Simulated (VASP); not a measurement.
# LiPr3N2 (I4/mmm) in VASP: notebook

The runs below take LiPr3N2 through single point, with PBE.

Program: VASP 6.6.1. These are calculated values, not measurements. Logs are shortened: lines on timing, memory, paths and dates and some standing lists are left out, and cuts for length are marked.

## Step 1: The cell of the first run

Symmetry: I4/mmm, No. 139, tetragonal system. The conventional cell has a = 4.921 Å, b = 4.921 Å, c = 12.026 Å, α = 90.00°, β = 90.00°, γ = 90.00°. Li (site symmetry 4/mmm) has 12 Pr at 3.48 to 3.88 Å and 10 N at 3.63 to 4.22 Å within 4.6 Å. Pr (site symmetry -4m2) has 4 N at 2.54 Å within 3.3 Å. Within 3.2 Å of Pr (site symmetry 4/mmm) lie 2 N at 2.39 Å. Within 3.2 Å of N (site symmetry 4mm) lie 5 Pr at 2.39 to 2.54 Å.

The cell was built from a structure type or drawn by symmetry, and may not be a known phase.

## Step 2: Single point, PBE

Input file INCAR:

```
SYSTEM = LiPr3N2
PREC = Accurate
ENCUT = 750
EDIFF = 1E-6
ISMEAR = 0
SIGMA = 0.1
LREAL = .False.
LASPH = .True.
NELM = 200
ALGO = Normal
ISIF = 2
LWAVE = .False.
LCHARG = .False.
GGA = PE
NBANDS = 32
GGA_COMPAT = .False.
LMAXMIX = 6
```

Input file KPOINTS:

```
Automatic mesh
0
Gamma
  6 6 6
  0 0 0
```

Input file POSCAR:

```
LiPr3N2
1.0
   -2.4602671574      2.4602671574      6.0129048212
    2.4602671574     -2.4602671574      6.0129048212
    2.4602671574      2.4602671574     -6.0129048212
Li Pr N
1 3 2
Direct
    0.0000000000      0.0000000000      0.0000000000
    0.7500000000      0.2500000000      0.5000000000
    0.2500000000      0.7500000000      0.5000000000
    0.5000000000      0.5000000000      0.0000000000
    0.6984585109      0.6984585109      0.0000000000
    0.3015414891      0.3015414891      0.0000000000
```

Potentials or basis: VASP PAW PBE potentials, release 64 (Li_sv, Pr_3, N), 4f in core.

Command:

```console
cat potpaw_PBE.64/Li_sv/POTCAR potpaw_PBE.64/Pr_3/POTCAR potpaw_PBE.64/N/POTCAR > POTCAR
mpirun -np 1 vasp_std > vasp.out
```

OUTCAR:

```text
SYSTEM = LiPr3N2
   PREC = Accurate
   ENCUT = 750
   EDIFF = 1E-6
   ISMEAR = 0
   LREAL = .False.
   LASPH = .True.
   NELM = 200
   ISIF = 2
   GGA = PE

 ion  position               nearest neighbor table
   1  0.000  0.000  0.000-
   2  0.750  0.250  0.500-   6 2.54   5 2.54   6 2.54   5 2.54   3 3.48   3 3.48   3 3.48   3 3.48
                             4 3.88   4 3.88   4 3.88   4 3.88
   3  0.250  0.750  0.500-   6 2.54   5 2.54   6 2.54   5 2.54   2 3.48   2 3.48   2 3.48   2 3.48
                             4 3.88   4 3.88   4 3.88   4 3.88
   4  0.500  0.500  0.000-   5 2.39   6 2.39   3 3.88   2 3.88   3 3.88   2 3.88   2 3.88   3 3.88
                             2 3.88   3 3.88
   5  0.698  0.698  0.000-   4 2.39   2 2.54   3 2.54   2 2.54   3 2.54
   6  0.302  0.302  0.000-   4 2.39   3 2.54   2 2.54   3 2.54   2 2.54

  LATTYP: Found a body centered tetragonal cell.
 ALAT       =     4.9205343148
 C/A-ratio  =     2.4440048322

  Lattice vectors:

 A1 = (  -2.4602671574,   2.4602671574,   6.0129048212)
 A2 = (   2.4602671574,  -2.4602671574,   6.0129048212)
 A3 = (   2.4602671574,   2.4602671574,  -6.0129048212)

Analysis of symmetry for initial positions (statically):
=====================================================================
 Subroutine PRICEL returns:
 Original cell was already a primitive cell.

 Routine SETGRP: Setting up the symmetry group for a
 body centered tetragonal supercell.

 Subroutine GETGRP returns: Found 16 space group operations
 (whereof 16 operations were pure point group operations)
 out of a pool of 16 trial point group operations.

The static configuration has the point symmetry D_4h.

Analysis of symmetry for dynamics (positions and initial velocities):
=====================================================================
 Subroutine PRICEL returns:
 Original cell was already a primitive cell.

 Routine SETGRP: Setting up the symmetry group for a
 body centered tetragonal supercell.

 Subroutine GETGRP returns: Found 16 space group operations
 (whereof 16 operations were pure point group operations)
 out of a pool of 16 trial point group operations.

The dynamic configuration has the point symmetry D_4h.

 Subroutine INISYM returns: Found 16 space group operations
 (whereof 16 operations are pure point group operations),
 and found     1 'primitive' translations

----------------------------------------------------------------------------------------

                                     Primitive cell

  volume of cell :     145.5824

  direct lattice vectors                    reciprocal lattice vectors
    -2.460267157  2.460267157  6.012904821     0.000000000  0.203229962  0.083154484
     2.460267157 -2.460267157  6.012904821     0.203229962  0.000000000  0.083154484
     2.460267157  2.460267157 -6.012904821     0.203229962  0.203229962  0.000000000

  length of vectors
     6.947003193  6.947003193  6.947003193     0.219583892  0.219583892  0.287410568

  position of ions in fractional coordinates (direct lattice)
     0.000000000  0.000000000  0.000000000
     0.750000000  0.250000000  0.500000000
     0.250000000  0.750000000  0.500000000
     0.500000000  0.500000000  0.000000000
     0.698458511  0.698458511  0.000000000
     0.301541489  0.301541489  0.000000000

  ion indices of the primitive-cell ions
   primitive index   ion index
                 1           1
                 2           2
                 3           3
                 4           4
                 5           5
                 6           6

----------------------------------------------------------------------------------------

 KPOINTS: Automatic mesh

Automatic generation of k-mesh.
 Grid dimensions read from file:
 generate k-points for:    6    6    6

 Generating k-lattice:

  Cartesian coordinates                     Fractional coordinates (reciprocal lattice)
     0.000000000  0.033871660  0.013859081     0.166666667 -0.000000000  0.000000000
     0.033871660  0.000000000  0.013859081    -0.000000000  0.166666667  0.000000000
     0.033871660  0.033871660  0.000000000     0.000000000  0.000000000  0.166666667

  Length of vectors
     0.036597315  0.036597315  0.047901761

  Shift w.r.t. Gamma in fractional coordinates (k-lattice)
     0.000000000  0.000000000  0.000000000

 Subroutine IBZKPT returns following result:
 ===========================================

 Found     30 irreducible k-points:

 Following reciprocal coordinates:
            Coordinates               Weight
  0.000000  0.000000  0.000000      1.000000
  0.166667 -0.000000  0.000000      8.000000
  0.333333 -0.000000  0.000000      8.000000
  0.500000 -0.000000  0.000000      4.000000
  0.166667  0.166667  0.000000      8.000000
  0.333333  0.166667  0.000000     16.000000
[... 16 lines left out ...]
 -0.333333 -0.333333  0.166667      8.000000
 -0.166667 -0.333333  0.166667      8.000000
 [... further k-points ...]
   k-points           NKPTS =     30   k-points in BZ     NKDIM =     30   number of bands    NBANDS=     32
   number of dos      NEDOS =    301   number of ions     NIONS =      6
   total plane-waves  NPLWV = 262144
   dimension x,y,z NGX =    64 NGY =   64 NGZ =   64
   dimension x,y,z NGXF=   128 NGYF=  128 NGZF=  128
   ions per type =               1   3   2
   NGX,Y,Z   is equivalent  to a cutoff of  15.32, 15.32, 15.32 a.u.
   NGXF,Y,Z  is equivalent  to a cutoff of  30.63, 30.63, 30.63 a.u.
 SYSTEM =  LiPr3N2
   PREC   = accura    normal or accurate (medium, high low for compatibility)
   ISTART =      0    job   : 0-new  1-cont  2-samecut
   ICHARG =      2    charge: 1-file 2-atom 10-const
   ISPIN  =      1    spin polarized calculation?
   LNONCOLLINEAR =      F non collinear calculations
   LSORBIT =      F    spin-orbit coupling
   LASPH  =      T    aspherical Exc in radial PAW
   ENCUT  =  750.0 eV  55.12 Ry    7.42 a.u.  15.51 15.51 15.51*2*pi/ulx,y,z
   NELM   =    200;   NELMIN=  2; NELMDL= -5     # of ELM steps
   EDIFF  = 0.1E-05   stopping-criterion for ELM
   LREAL  =      F    real-space projection
   EDIFFG = 0.1E-04   stopping-criterion for IOM
   NSW    =      0    number of steps for IOM
   IBRION =     -1    ionic relax: 0-MD 1-quasi-New 2-CG
   NFREE  =      0    steps in history (QN), initial steepest desc. (CG)
   ISIF   =      2    stress and relaxation
   ISYM   =      2    0-nonsym 1-usesym 2-fastsym
   POTIM  = 0.5000    time-step for ionic-motion
   TEBEG  =    0.0;   TEEND  =   0.0 temperature during run
   PSTRESS=    0.0 pullay stress
   NELECT =      46.0000    total number of electrons
   NUPDOWN=      -1.0000    fix difference up-down
   EMIN   =  10.00;   EMAX   =-10.00  energy-range for DOS
   EFERMI =   0.00;   METHOD = LEGACY
   ISMEAR =     0;   SIGMA  =   0.10  broadening in eV -4-tet -1-fermi 0-gaus
   EFERMI_NEDOS =   21; number of points for ismear=-14 and -15
   IALGO  =     38    algorithm
   IMIX   =      4    mixing-type and parameters
     AMIX     =   0.40;   BMIX     =  1.00
     AMIX_MAG =   1.60;   BMIX_MAG =  1.00
  volume/ion in A,a.u.               =      24.26       163.74
  Fermi-wavevector in a.u.,A,eV,Ry     =   1.115042  2.107124 16.916372  1.243318
  Thomas-Fermi vector in A             =   2.251643
   LORBIT       =      0    0 simple, 1 ext, 2 COOP (PROOUT), +10 PAW based schemes
   GGA     = PE    functional components
   LHFCALC =     F    Hartree Fock is set to
   AEXX    =    0.0000 exact exchange contribution
   IVDW    =     0    specifies the selected vdW correction
   LEPSILON=     F    determine dielectric tensor
   LRPA    =     F    only Hartree local field effects (RPA)
 non-spin polarized calculation
 Gauss-broadening in eV      SIGMA  =   0.10
  energy-cutoff  :      750.00
  volume of cell :      145.58
 maximum number of plane-waves:      6810
 NGX is ok and might be reduce to    64
   NGX = 31   NGY = 31   NGZ = 31

 number of electron      46.0000000 magnetization

 Free energy of the ion-electron system (eV)
  ---------------------------------------------------
  ext. energy  EPLUGINS =         0.00000000
  ---------------------------------------------------
  free energy    TOTEN  =       -37.06077435 eV

  energy without entropy =      -37.04452530  energy(sigma->0) =      -37.05264983

 E-fermi :   3.0506     XC(G=0):  -9.2454

 val. band max:        3.0113788329   @ k =  -0.1667  -0.3333   0.1667
 cond. band min:       3.0685079479   @ k =   0.5000   0.5000   0.5000
 fundamental gap:      0.0571291149
 Fermi energy:         3.0506334709

 k-point     1 :       0.0000    0.0000    0.0000
  band No.  band energies     occupation
      1     -43.5343      2.00000
      2     -33.1228      2.00000
      3     -33.0178      2.00000
      4     -32.8382      2.00000
      5     -15.7276      2.00000
      6     -15.4504      2.00000
[... 24 lines left out ...]
     31       6.3833      0.00000
     32       7.0412      0.00000

 k-point     2 :       0.1667   -0.0000    0.0000
  band No.  band energies     occupation
      1     -43.5343      2.00000
      2     -33.1170      2.00000
      3     -33.0097      2.00000
      4     -32.8514      2.00000
      5     -15.7655      2.00000
      6     -15.3996      2.00000
[... 24 lines left out ...]
     31       6.8928      0.00000
     32       6.9332      0.00000
[... 733 lines left out ...]
     31       6.6427      0.00000
     32       6.7584      0.00000

 k-point    24 :      -0.1667   -0.3333    0.1667
  band No.  band energies     occupation
      1     -43.5343      2.00000
      2     -33.1103      2.00000
      3     -33.0167      2.00000
      4     -32.8514      2.00000
      5     -15.6733      2.00000
      6     -15.4267      2.00000
[... 24 lines left out ...]
     31       6.7347      0.00000
     32       6.9693      0.00000

 [... further k-points ...]

------------------------ aborting loop because EDIFF is reached ----------------------------------------

  FORCE on cell =-STRESS in cart. coord.  units (eV):
  Direction    XX          YY          ZZ          XY          YZ          ZX
  --------------------------------------------------------------------------------------
  -------------------------------------------------------------------------------------
  Total       -0.0414486     -0.0414486     -0.1636949      0.0000000      0.0000000      0.0000000
  in kB       -0.4561546     -0.4561546     -1.8015108      0.0000000      0.0000000      0.0000000
  external PRESSURE =      -0.9046067 kB  Pullay stress =       0.0000000 kB

 VOLUME and BASIS-vectors are now :
 -----------------------------------------------------------------------------
  energy-cutoff  :      750.00
  volume of cell :      145.58
      direct lattice vectors                 reciprocal lattice vectors
    -2.460267157  2.460267157  6.012904821     0.000000000  0.203229962  0.083154484
     2.460267157 -2.460267157  6.012904821     0.203229962  0.000000000  0.083154484
     2.460267157  2.460267157 -6.012904821     0.203229962  0.203229962  0.000000000

 POSITION                                       TOTAL-FORCE (eV/Angst)
 -----------------------------------------------------------------------------------
      0.00000      0.00000      0.00000         0.000000      0.000000      0.000000
      0.00000      2.46027      3.00645         0.000000      0.000000     -0.000000
      2.46027      0.00000      3.00645         0.000000      0.000000      0.000000
      0.00000      0.00000      6.01290         0.000000      0.000000      0.000000
      0.00000      0.00000      8.39953        -0.000000     -0.000000     -0.016257
      0.00000      0.00000      3.62628        -0.000000     -0.000000      0.016257
 -----------------------------------------------------------------------------------
    total drift:                                0.000000      0.000000     -0.000000

  FREE ENERGIE OF THE ION-ELECTRON SYSTEM (eV)
  ---------------------------------------------------
  free  energy   TOTEN  =       -37.0607743539 eV

  energy  without entropy=      -37.0445253047  energy(sigma->0) =      -37.05264983
```

It took 4.2 min on 1 thread of Intel Xeon 6975P-C (Granite Rapids), shared host; peak memory 0.66 GiB.

What came out:

```yaml
Free_energy: -37.0608 eV
Pressure: -0.1 GPa
Largest_force: 0.016 eV/Å
Band_gap_on_the_k_mesh: zero (bands 23 and 24 overlap by 0.32 eV)
```

Forces in eV/Å, atoms in the order of the input:
```
Li   0.000  0.000  0.000
Pr   0.000  0.000  0.000
Pr   0.000  0.000  0.000
Pr   0.000  0.000  0.000
N    0.000  0.000 -0.016
N    0.000  0.000  0.016
```

Caveat: spin-orbit coupling is left out, which moves the levels of the heavy elements; the 4f electrons are frozen in the core, so they carry no moment and show no levels; the run has no spin polarisation. Spin polarisation is off, so any magnetic state and its effect on volume and gap are missing.

## Step 3: Single point, PBE

This run uses another cell than the first one, of 27.98 Å³/atom.

Input file INCAR:

```
PREC = Accurate
ENCUT = 750
EDIFF = 1E-6
ISMEAR = 0
SIGMA = 0.2
LREAL = F
LASPH = T
NELM = 200
ALGO = Normal
ISIF = 2
LWAVE = F
LCHARG = F
GGA = PE
NBANDS = 32
GGA_COMPAT = F
LMAXMIX = 6
```

Input file KPOINTS:

```
Automatic mesh
0
Gamma
  5 5 5
```

Input file POSCAR:

```
LiPr3N2
1.0
   -2.2238451935      2.2238451935      8.4876691068
    2.2238451935     -2.2238451935      8.4876691068
    2.2238451935      2.2238451935     -8.4876691068
Li Pr N
1 3 2
Direct
    0.0000000000      0.0000000000      0.0000000000
    0.1971862290      0.1971862290      0.0000000000
    0.8028137710      0.8028137710      0.0000000000
    0.5000000000      0.5000000000      0.0000000000
    0.7500000000      0.2500000000      0.5000000000
    0.2500000000      0.7500000000      0.5000000000
```

Potentials or basis: VASP PAW PBE potentials, release 64 (Li_sv, Pr_3, N), 4f in core.

Command:

```console
cat potpaw_PBE.64/Li_sv/POTCAR potpaw_PBE.64/Pr_3/POTCAR potpaw_PBE.64/N/POTCAR > POTCAR
mpirun -np 1 vasp_std > vasp.out
```

It took 9.9 min on 1 thread of Intel Xeon 6975P-C (Granite Rapids), shared host; peak memory 1.1 GiB.

The run converged. Its results:

| Item | Value |
| --- | --- |
| Free energy | -34.7089 eV |
| Pressure | -0.1 GPa |
| Largest force | 0.021 eV/Å |
| Band gap on the k mesh | zero (bands 23 and 24 overlap by 0.38 eV) |

Forces on the atoms (eV/Å):
```
Li   0.000  0.000  0.000
Pr   0.000  0.000  0.021
Pr   0.000  0.000 -0.021
Pr   0.000  0.000  0.000
N    0.000  0.000  0.000
N    0.000  0.000  0.000
```

Stress tensor (GPa, compression positive):
```
-0.20  0.00  0.00
 0.00 -0.20  0.00
 0.00  0.00  0.02
```

Levels at points of the mesh, in eV from the Fermi level:
```
           k point  band 19  band 20  band 21  band 22  band 23  band 24  band 25  band 26  band 27  band 28
(0.00, 0.00, 0.00)    -1.52    -1.52    -0.42    -0.42    -0.05     0.31     0.48     1.64     1.64     2.09
```

Caveat: spin-orbit coupling is left out, which moves the levels of the heavy elements; the 4f electrons are frozen in the core, so they carry no moment and show no levels; the run has no spin polarisation.
